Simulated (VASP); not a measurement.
# W in VASP: notebook, part 2 of 2

VASP 6.6.1. The steps go on from the part before.

## (3) Single point, PBE

File INCAR:

```
PREC = Accurate ; ENCUT = 520
EDIFF = 1E-7 ; ISMEAR = 1
SIGMA = 0.2 ; LREAL = F
LASPH = T ; NELM = 80
ALGO = Fast ; ISIF = 2
LWAVE = F ; LCHARG = F
LDIPOL = T ; IDIPOL = 3
DIPOL = 0.5 0.5 0.500 ; GGA = PE
NBANDS = 58
```

File KPOINTS:

```
regular mesh
0
Gamma
  11 11 1
```

File POSCAR:

```
W
1.0
    3.1835586448      0.0000000000      0.0000000000
    0.0000000000      3.1835586448      0.0000000000
    0.0000000000      0.0000000000     24.5506759344
W
7
Direct
    0.5000000000      0.5000000000      0.3054905706
    0.0000000000      0.0000000000      0.3703270471
    0.5000000000      0.5000000000      0.4351635235
    0.0000000000      0.0000000000      0.5000000000
    0.5000000000      0.5000000000      0.5648364765
    0.0000000000      0.0000000000      0.6296729529
    0.5000000000      0.5000000000      0.6945094294
```

Potentials or basis: VASP PAW PBE potentials, release 64 (W_sv).

Started as:

```bash
$ cat potpaw_PBE.64/W_sv/POTCAR > POTCAR
$ mpirun -np 1 vasp_std > vasp.out
```

OUTCAR:

```text
PREC = Accurate
   ENCUT = 520
   EDIFF = 1E-7
   ISMEAR = 1
   LREAL = F
   LASPH = T
   NELM = 80
   ISIF = 2
   GGA = PE

 ion  position               nearest neighbor table
   1  0.500  0.500  0.305-   2 2.76   2 2.76   2 2.76   2 2.76   3 3.18
   2  0.000  0.000  0.370-   3 2.76   3 2.76   3 2.76   3 2.76   1 2.76   1 2.76   1 2.76   1 2.76
                             4 3.18
   3  0.500  0.500  0.435-   2 2.76   2 2.76   2 2.76   2 2.76   4 2.76   4 2.76   4 2.76   4 2.76
                             1 3.18   5 3.18
   4  0.000  0.000  0.500-   3 2.76   5 2.76   3 2.76   5 2.76   3 2.76   5 2.76   3 2.76   5 2.76
                             2 3.18   6 3.18
   5  0.500  0.500  0.565-   6 2.76   6 2.76   6 2.76   6 2.76   4 2.76   4 2.76   4 2.76   4 2.76
                             7 3.18   3 3.18
   6  0.000  0.000  0.630-   5 2.76   5 2.76   5 2.76   5 2.76   7 2.76   7 2.76   7 2.76   7 2.76
                             4 3.18
   7  0.500  0.500  0.695-   6 2.76   6 2.76   6 2.76   6 2.76   5 3.18

  LATTYP: Found a simple tetragonal cell.
 ALAT       =     3.1835586448
 C/A-ratio  =     7.7117083973

  Lattice vectors:

 A1 = (   3.1835586448,   0.0000000000,   0.0000000000)
 A2 = (   0.0000000000,   3.1835586448,   0.0000000000)
 A3 = (   0.0000000000,   0.0000000000,  24.5506759344)

Analysis of symmetry for initial positions (statically):
=====================================================================
 Subroutine PRICEL returns:
 Original cell was already a primitive cell.

 Routine SETGRP: Setting up the symmetry group for a
 simple tetragonal supercell.

 Subroutine GETGRP returns: Found 16 space group operations
 (whereof 16 operations were pure point group operations)
 out of a pool of 16 trial point group operations.

The static configuration has the point symmetry D_4h.

Analysis of symmetry for dynamics (positions and initial velocities):
=====================================================================
 Subroutine PRICEL returns:
 Original cell was already a primitive cell.

 Routine SETGRP: Setting up the symmetry group for a
[... 144 lines left out ...]
 RMM-DIIS sequential band-by-band and
 Methfessel and Paxton  Order N= 1 SIGMA  =   0.20
  energy-cutoff  :      520.00
  volume of cell :      248.82
 maximum number of plane-waves:      6758
 NGX is ok and might be reduce to    24

 number of electron      97.9999983 magnetization

 dipolmoment           0.000000      0.000000      0.000000 electrons x Angstroem

 Free energy of the ion-electron system (eV)
  ---------------------------------------------------
  ext. energy  EPLUGINS =         0.00000000
  ---------------------------------------------------
  free energy    TOTEN  =       -85.28881008 eV

  energy without entropy =      -85.29088068  energy(sigma->0) =      -85.28950028

 E-fermi :   2.8319     XC(G=0):  -7.1550

 val. band max:        2.8237271666   @ k =   0.3636   0.1818   0.0000
 cond. band min:       2.8516215196   @ k =   0.0909   0.0000   0.0000
 fundamental gap:      0.0278943530
 Fermi energy:         2.8318533777

 k-point     1 :       0.0000    0.0000    0.0000
  band No.  band energies     occupation
      1     -71.2850      2.00000
      2     -71.2551      2.00000
      3     -71.1460      2.00000
      4     -71.1415      2.00000
      5     -71.0604      2.00000
      6     -71.0341      2.00000
[... 1270 lines left out ...]
     57       5.9077     -0.00000
     58       6.0403     -0.00000

------------------------ aborting loop because EDIFF is reached ----------------------------------------

 vacuum level on the upper side and lower side of the slab       (xc-potential included)        -0.152        -0.152

  FORCE on cell =-STRESS in cart. coord.  units (eV):
  Direction    XX          YY          ZZ          XY          YZ          ZX
  --------------------------------------------------------------------------------------
  -------------------------------------------------------------------------------------
  Total       -8.5434325     -8.5434325     -6.3372372      0.0000000     -0.0000000     -0.0000000
  in kB      -55.0115412    -55.0115412    -40.8057518      0.0000000     -0.0000000     -0.0000000
  external PRESSURE =     -50.2762780 kB  Pullay stress =       0.0000000 kB

 VOLUME and BASIS-vectors are now :
 -----------------------------------------------------------------------------
  energy-cutoff  :      520.00
  volume of cell :      248.82
      direct lattice vectors                 reciprocal lattice vectors
     3.183558645  0.000000000  0.000000000     0.314113893  0.000000000  0.000000000
     0.000000000  3.183558645  0.000000000     0.000000000  0.314113893  0.000000000
     0.000000000  0.000000000 24.550675934     0.000000000  0.000000000  0.040732076

 POSITION                                       TOTAL-FORCE (eV/Angst)
 -----------------------------------------------------------------------------------
      1.59178      1.59178      7.50000        -0.000000     -0.000000      1.778666
      0.00000      0.00000      9.09178        -0.000000     -0.000000     -1.711412
      1.59178      1.59178     10.68356        -0.000000      0.000000      0.049868
      0.00000      0.00000     12.27534        -0.000000     -0.000000     -0.000000
      1.59178      1.59178     13.86712        -0.000000      0.000000     -0.049868
      0.00000      0.00000     15.45890         0.000000     -0.000000      1.711412
      1.59178      1.59178     17.05068        -0.000000     -0.000000     -1.778666
 -----------------------------------------------------------------------------------
    total drift:                                0.000000     -0.000000      0.000000

  FREE ENERGIE OF THE ION-ELECTRON SYSTEM (eV)
  ---------------------------------------------------
  free  energy   TOTEN  =       -85.2888100765 eV

  energy  without entropy=      -85.2908806832  energy(sigma->0) =      -85.28950028

 vacuum level on the upper side and lower side of the slab         6.883         6.883
```

stdout:

```text
POSCAR found type information on POSCAR W
 POSCAR found :  1 types and       7 ions
 scaLAPACK will be used
 LDA part: xc-table for (Slater+PW92), standard interpolation
 POSCAR, INCAR and KPOINTS ok, starting setup
 FFT: planning ... GRIDC
 FFT: planning ... GRID_SOFT
 FFT: planning ... GRID
 WAVECAR not read
 entering main loop
```

Wall time 14 min (1 thread of Oxide Virtual Turin-like, shared host); peak memory 0.41 GiB.

Results:

| Property | Result |
| --- | --- |
| Free energy | -85.2888 eV |
| Largest force | 1.779 eV/Å |
| Band gap on the k mesh | zero (bands 49 and 50 overlap by 1.93 eV) |

Forces on the atoms (eV/Å):
```
W    0.000  0.000  1.779
W    0.000  0.000 -1.711
W    0.000  0.000  0.050
W    0.000  0.000  0.000
W    0.000  0.000 -0.050
W    0.000  0.000  1.711
W    0.000  0.000 -1.779
```

Levels at points of the mesh, in eV from the Fermi level:
```csv
k point,band 46,band 47,band 48,band 49,band 50,band 51,band 52,band 53
"(0.00, 0.00, 0.00)",-0.60,-0.60,-0.28,-0.28,-0.23,0.03,0.03,0.67
```

Caveat: spin-orbit coupling is left out, which moves the levels of the heavy elements.

The gap in the log of VASP goes by the Fermi energy; the results here count the filled bands.